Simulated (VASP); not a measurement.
# AlNi (Pm) in VASP: notebook

AlNi is run at these levels: PBEsol; tasks: single point.

All numbers are computed with VASP 6.6.1; they aren't measurements. Logs are shortened: lines on timing, memory, paths and dates and some standing lists are left out, and cuts for length are marked.

## 1. The cell of the first run

Symmetry: Pm, No. 6, monoclinic system. Conventional cell: a = 2.859 Å, b = 2.859 Å, c = 2.869 Å, α = 90.00°, β = 90.00°, γ = 90.00°. Al (site symmetry m) has 8 Ni at 2.31 to 2.66 Å and 6 Al at 2.86 to 2.87 Å within 3.1 Å. Within 3.1 Å of Ni (site symmetry m) lie 8 Al at 2.31 to 2.66 Å and 6 Ni at 2.86 to 2.87 Å.

## 2. Single point, PBEsol (atom 1 (Al) moved by (-0.200, -0.100) A along [1 1 0] and z)

The input, INCAR:

```
SYSTEM = AlNi
PREC = Accurate ; ENCUT = 520
EDIFF = 1E-6 ; ISMEAR = 0
SIGMA = 0.15 ; LREAL = .FALSE.
LASPH = .TRUE. ; NELM = 100
ALGO = Fast ; ISIF = 2
LWAVE = .FALSE. ; LCHARG = .TRUE.
GGA = PS ; LELF = .TRUE.
LVHAR = .TRUE. ; NBANDS = 14
```

The input, KPOINTS:

```
Automatic mesh
0
G
  20 20 20
  0 0 0
```

The input, POSCAR:

```
AlNi
1.0
    2.0213280871     -2.0213497883      0.0000000000
    2.0213280871      2.0213497883      0.0000000000
    0.0000000000      0.0000000000      2.8694088109
Al Ni
1 1
Direct
   -0.0000003756     -0.0699641973     -0.0348503844
    0.5000000000      0.5000000000      0.5000000000
```

Potentials or basis: VASP PAW PBE potentials, release 64 (Al, Ni).

Launch:

```bash
> cat potpaw_PBE.64/Al/POTCAR potpaw_PBE.64/Ni/POTCAR > POTCAR
> mpirun -np 1 vasp_std > vasp.out
```

OUTCAR:

```text
SYSTEM = AlNi
   PREC = Accurate
   ENCUT = 520
   EDIFF = 1E-6
   ISMEAR = 0
   LREAL = .FALSE.
   LASPH = .TRUE.
   NELM = 100
   ISIF = 2
   GGA = PS

 ion  position               nearest neighbor table
   1  1.000  0.930  0.965-   2 2.31   2 2.31   2 2.43   2 2.43   2 2.55   2 2.55   2 2.66   2 2.66

   2  0.500  0.500  0.500-   1 2.31   1 2.31   1 2.43   1 2.43   1 2.55   1 2.55   1 2.66   1 2.66

  LATTYP: Found a base centered orthorhombic cell.
 ALAT       =     4.0426561742
 B/A-ratio  =     1.0000107361
 C/A-ratio  =     0.7097830454

  Lattice vectors:

 A1 = (   2.0213280871,  -2.0213497883,   0.0000000000)
 A2 = (   2.0213280871,   2.0213497883,   0.0000000000)
 A3 = (   0.0000000000,   0.0000000000,   2.8694088109)

Analysis of symmetry for initial positions (statically):
=====================================================================
 Subroutine PRICEL returns:
 Original cell was already a primitive cell.

 Routine SETGRP: Setting up the symmetry group for a
 base centered orthorhombic supercell.

 Subroutine GETGRP returns: Found  1 space group operations
 (whereof  1 operations were pure point group operations)
 out of a pool of  8 trial point group operations.

The static configuration has the point symmetry C_1 .

Analysis of symmetry for dynamics (positions and initial velocities):
=====================================================================
 Subroutine PRICEL returns:
 Original cell was already a primitive cell.

 Routine SETGRP: Setting up the symmetry group for a
 base centered orthorhombic supercell.

 Subroutine GETGRP returns: Found  1 space group operations
 (whereof  1 operations were pure point group operations)
 out of a pool of  8 trial point group operations.

The dynamic configuration has the point symmetry C_1 .

 Subroutine INISYM returns: Found  1 space group operations
 (whereof  1 operations are pure point group operations),
 and found     1 'primitive' translations

----------------------------------------------------------------------------------------

                                     Primitive cell

  volume of cell :      23.4477

  direct lattice vectors                    reciprocal lattice vectors
     2.021328087 -2.021349788  0.000000000     0.247362120 -0.247359464  0.000000000
     2.021328087  2.021349788  0.000000000     0.247362120  0.247359464  0.000000000
     0.000000000  0.000000000  2.869408811     0.000000000  0.000000000  0.348503844

  length of vectors
     2.858604940  2.858604940  2.869408811     0.349820986  0.349820986  0.348503844

  position of ions in fractional coordinates (direct lattice)
     0.999999624  0.930035803  0.965149616
     0.500000000  0.500000000  0.500000000

  ion indices of the primitive-cell ions
   primitive index   ion index
                 1           1
                 2           2

----------------------------------------------------------------------------------------

 KPOINTS: Automatic mesh

Automatic generation of k-mesh.
 Grid dimensions read from file:
 generate k-points for:   20   20   20

 Generating k-lattice:

  Cartesian coordinates                     Fractional coordinates (reciprocal lattice)
     0.012368106 -0.012367973  0.000000000     0.050000000  0.000000000  0.000000000
     0.012368106  0.012367973  0.000000000     0.000000000  0.050000000  0.000000000
     0.000000000  0.000000000  0.017425192     0.000000000  0.000000000  0.050000000

  Length of vectors
     0.017491049  0.017491049  0.017425192

  Shift w.r.t. Gamma in fractional coordinates (k-lattice)
     0.000000000  0.000000000  0.000000000

 Subroutine IBZKPT returns following result:
 ===========================================

 Found   4004 irreducible k-points:

 Following reciprocal coordinates:
            Coordinates               Weight
  0.000000  0.000000  0.000000      1.000000
  0.050000  0.000000  0.000000      2.000000
  0.000000  0.050000  0.000000      2.000000
  0.100000  0.000000  0.000000      2.000000
  0.000000  0.100000  0.000000      2.000000
  0.150000  0.000000  0.000000      2.000000
[... 16 lines left out ...]
  0.100000  0.050000  0.000000      2.000000
  0.050000  0.100000  0.000000      2.000000
 [... further k-points ...]
   k-points           NKPTS =   4004   k-points in BZ     NKDIM =   4004   number of bands    NBANDS=     14
   number of dos      NEDOS =    301   number of ions     NIONS =      2
   total plane-waves  NPLWV =  13824
   dimension x,y,z NGX =    24 NGY =   24 NGZ =   24
   dimension x,y,z NGXF=    48 NGYF=   48 NGZF=   48
   ions per type =               1   1
   NGX,Y,Z   is equivalent  to a cutoff of  13.96, 13.96, 13.90 a.u.
   NGXF,Y,Z  is equivalent  to a cutoff of  27.92, 27.92, 27.81 a.u.
 SYSTEM =  AlNi
   PREC   = accura    normal or accurate (medium, high low for compatibility)
   ISTART =      0    job   : 0-new  1-cont  2-samecut
   ICHARG =      2    charge: 1-file 2-atom 10-const
   ISPIN  =      1    spin polarized calculation?
   LNONCOLLINEAR =      F non collinear calculations
   LSORBIT =      F    spin-orbit coupling
   LASPH  =      T    aspherical Exc in radial PAW
   ENCUT  =  520.0 eV  38.22 Ry    6.18 a.u.   5.32  5.32  5.34*2*pi/ulx,y,z
   NELM   =    100;   NELMIN=  2; NELMDL= -5     # of ELM steps
   EDIFF  = 0.1E-05   stopping-criterion for ELM
   LREAL  =      F    real-space projection
   EDIFFG = 0.1E-04   stopping-criterion for IOM
   NSW    =      0    number of steps for IOM
   IBRION =     -1    ionic relax: 0-MD 1-quasi-New 2-CG
   NFREE  =      0    steps in history (QN), initial steepest desc. (CG)
   ISIF   =      2    stress and relaxation
   ISYM   =      2    0-nonsym 1-usesym 2-fastsym
   POTIM  = 0.5000    time-step for ionic-motion
   TEBEG  =    0.0;   TEEND  =   0.0 temperature during run
   PSTRESS=    0.0 pullay stress
   NELECT =      13.0000    total number of electrons
   NUPDOWN=      -1.0000    fix difference up-down
   EMIN   =  10.00;   EMAX   =-10.00  energy-range for DOS
   EFERMI =   0.00;   METHOD = LEGACY
   ISMEAR =     0;   SIGMA  =   0.15  broadening in eV -4-tet -1-fermi 0-gaus
   EFERMI_NEDOS =   21; number of points for ismear=-14 and -15
   IALGO  =     68    algorithm
   IMIX   =      4    mixing-type and parameters
     AMIX     =   0.40;   BMIX     =  1.00
     AMIX_MAG =   1.60;   BMIX_MAG =  1.00
  volume/ion in A,a.u.               =      11.72        79.12
  Fermi-wavevector in a.u.,A,eV,Ry     =   1.344897  2.541487 24.609512  1.808748
  Thomas-Fermi vector in A             =   2.472854
   LORBIT       =      0    0 simple, 1 ext, 2 COOP (PROOUT), +10 PAW based schemes
   GGA     = PS    functional components
   LHFCALC =     F    Hartree Fock is set to
   AEXX    =    0.0000 exact exchange contribution
   IVDW    =     0    specifies the selected vdW correction
   LEPSILON=     F    determine dielectric tensor
   LRPA    =     F    only Hartree local field effects (RPA)
 non-spin polarized calculation
 RMM-DIIS sequential band-by-band and
 Gauss-broadening in eV      SIGMA  =   0.15
  energy-cutoff  :      520.00
  volume of cell :       23.45
 maximum number of plane-waves:       655
 NGX is ok and might be reduce to    24

 number of electron      13.0000011 magnetization

 Free energy of the ion-electron system (eV)
  ---------------------------------------------------
  ext. energy  EPLUGINS =         0.00000000
  ---------------------------------------------------
  free energy    TOTEN  =       -11.43014231 eV

  energy without entropy =      -11.42056105  energy(sigma->0) =      -11.42535168

 E-fermi :  10.1385     XC(G=0): -12.2488

 val. band max:       10.1384692671   @ k =  -0.3500  -0.3500   0.1000
 cond. band min:      10.1385099603   @ k =   0.3500  -0.3500   0.1000
 fundamental gap:      0.0000406933
 Fermi energy:        10.1384901651

 k-point     1 :       0.0000    0.0000    0.0000
  band No.  band energies     occupation
      1      -1.1123      2.00000
      2       6.7455      2.00000
      3       6.7864      2.00000
      4       8.4812      2.00000
      5       8.5382      2.00000
      6       8.5543      2.00000
      7      15.6483      0.00000
      8      15.7964      0.00000
      9      15.8263      0.00000
     10      18.4165      0.00000
     11      18.4666      0.00000
     12      23.9000      0.00000
     13      30.8661      0.00000
     14      30.9121      0.00000

 k-point     2 :       0.0500    0.0000    0.0000
  band No.  band energies     occupation
      1      -1.0654      2.00000
      2       6.7454      2.00000
      3       6.7958      2.00000
      4       8.4598      2.00000
      5       8.5332      2.00000
      6       8.5411      2.00000
      7      15.1913      0.00000
      8      15.7129      0.00000
      9      15.9534      0.00000
     10      18.4462      0.00000
     11      18.9203      0.00000
     12      24.0642      0.00000
     13      30.4190      0.00000
     14      30.6282      0.00000

 k-point     3 :       0.0000    0.0500    0.0000
  band No.  band energies     occupation
      1      -1.0656      2.00000
      2       6.7563      2.00000
      3       6.7843      2.00000
      4       8.4769      2.00000
      5       8.5175      2.00000
      6       8.5402      2.00000
      7      15.2338      0.00000
      8      15.7485      0.00000
      9      15.8576      0.00000
     10      18.4215      0.00000
     11      18.9725      0.00000
     12      24.0543      0.00000
     13      30.3827      0.00000
     14      30.4829      0.00000
[... 324 lines left out ...]
 k-point    23 :       0.1000    0.0500    0.0000
  band No.  band energies     occupation
      1      -0.8785      2.00000
      2       6.7479      2.00000
      3       6.8255      2.00000
      4       8.3957      2.00000
      5       8.4561      2.00000
      6       8.5286      2.00000
      7      14.1549      0.00000
      8      15.5306      0.00000
      9      16.0286      0.00000
     10      18.7994      0.00000
     11      20.0073      0.00000
     12      24.6892      0.00000
     13      28.8911      0.00000
     14      29.5184      0.00000

 k-point    24 :       0.0500    0.1000    0.0000
  band No.  band energies     occupation
      1      -0.8791      2.00000
      2       6.7766      2.00000
      3       6.7949      2.00000
      4       8.4210      2.00000
      5       8.4595      2.00000
      6       8.5013      2.00000
      7      14.1909      0.00000
      8      15.4892      0.00000
      9      16.0159      0.00000
     10      18.7695      0.00000
     11      20.0825      0.00000
     12      24.6632      0.00000
     13      28.8695      0.00000
     14      29.3816      0.00000

 [... further k-points ...]

------------------------ aborting loop because EDIFF is reached ----------------------------------------

  FORCE on cell =-STRESS in cart. coord.  units (eV):
  Direction    XX          YY          ZZ          XY          YZ          ZX
  --------------------------------------------------------------------------------------
  -------------------------------------------------------------------------------------
  Total        0.5439644      0.5435641      0.5778395     -0.1747194      0.3134216      0.3134395
  in kB       37.1689553     37.1416025     39.4836294    -11.9385327     21.4160244     21.4172459
  external PRESSURE =      37.9313957 kB  Pullay stress =       0.0000000 kB

 VOLUME and BASIS-vectors are now :
 -----------------------------------------------------------------------------
  energy-cutoff  :      520.00
  volume of cell :       23.45
      direct lattice vectors                 reciprocal lattice vectors
     2.021328087 -2.021349788  0.000000000     0.247362120 -0.247359464  0.000000000
     2.021328087  2.021349788  0.000000000     0.247362120  0.247359464  0.000000000
     0.000000000  0.000000000  2.869408811     0.000000000  0.000000000  0.348503844

 POSITION                                       TOTAL-FORCE (eV/Angst)
 -----------------------------------------------------------------------------------
      3.90123     -0.14142      2.76941         0.912164      0.912075      0.709905
      2.02133      0.00000      1.43470        -0.912164     -0.912075     -0.709905
 -----------------------------------------------------------------------------------
    total drift:                                0.000566      0.000565      0.000353

  FREE ENERGIE OF THE ION-ELECTRON SYSTEM (eV)
  ---------------------------------------------------
  free  energy   TOTEN  =       -11.4301423056 eV

  energy  without entropy=      -11.4205610462  energy(sigma->0) =      -11.42535168
```

Wall time 7 min (1 thread of Intel Xeon 6975P-C (Granite Rapids), shared host); peak memory 1.3 GiB.

What came out:

```
Free energy            : -11.4301 eV
Pressure               : 3.8 GPa
Largest force          : 1.472 eV/Å
Band gap on the k mesh : zero (an odd number of electrons rules out a gap without spin polarisation)
```

Forces in eV/Å, atoms in the order of the input:
```
Al   0.912  0.912  0.710
Ni  -0.912 -0.912 -0.710
```

Stress tensor (GPa, compression positive):
```
 3.72 -1.19  2.14
-1.19  3.71  2.14
 2.14  2.14  3.95
```

Levels at points of the mesh, in eV from the Fermi level:
| k point | band 4 | band 5 | band 6 | band 7 | band 8 | band 9 | band 10 | band 11 |
| --- | --- | --- | --- | --- | --- | --- | --- | --- |
| (0.00, 0.00, 0.00) | -1.66 | -1.60 | -1.58 | 5.51 | 5.66 | 5.69 | 8.28 | 8.33 |
| (0.50, 0.00, 0.00) | -2.38 | -2.31 | -1.52 | -0.69 | 8.41 | 10.09 | 10.36 | 10.87 |
| (0.00, 0.50, 0.00) | -2.32 | -2.32 | -1.55 | -0.64 | 8.45 | 9.91 | 10.00 | 11.14 |
| (0.50, 0.50, 0.00) | -2.74 | -2.17 | -2.11 | -1.06 | 1.52 | 2.58 | 12.56 | 14.77 |
| (0.00, 0.00, 0.50) | -2.36 | -2.30 | -1.52 | -0.70 | 8.42 | 10.12 | 10.27 | 10.92 |
| (0.50, 0.00, 0.50) | -2.97 | -2.04 | -2.02 | -1.07 | 1.45 | 2.54 | 12.73 | 14.44 |
| (0.00, 0.50, 0.50) | -2.70 | -2.20 | -2.14 | -1.06 | 1.50 | 2.54 | 12.63 | 15.11 |
| (0.50, 0.50, 0.50) | -1.04 | -1.02 | 1.84 | 1.88 | 2.02 | 3.52 | 4.64 | 4.68 |

Caveat: the cell differs from its parent crystal (atom 1 (Al) moved by (-0.200, -0.100) A along [1 1 0] and z); the cell stands under pressure; the PAW data sets were made with another functional, which shifts forces and pressure a little. Spin polarisation is off, so any magnetic state and its effect on volume and gap are missing.

(Part 1 of 2 ends here.)
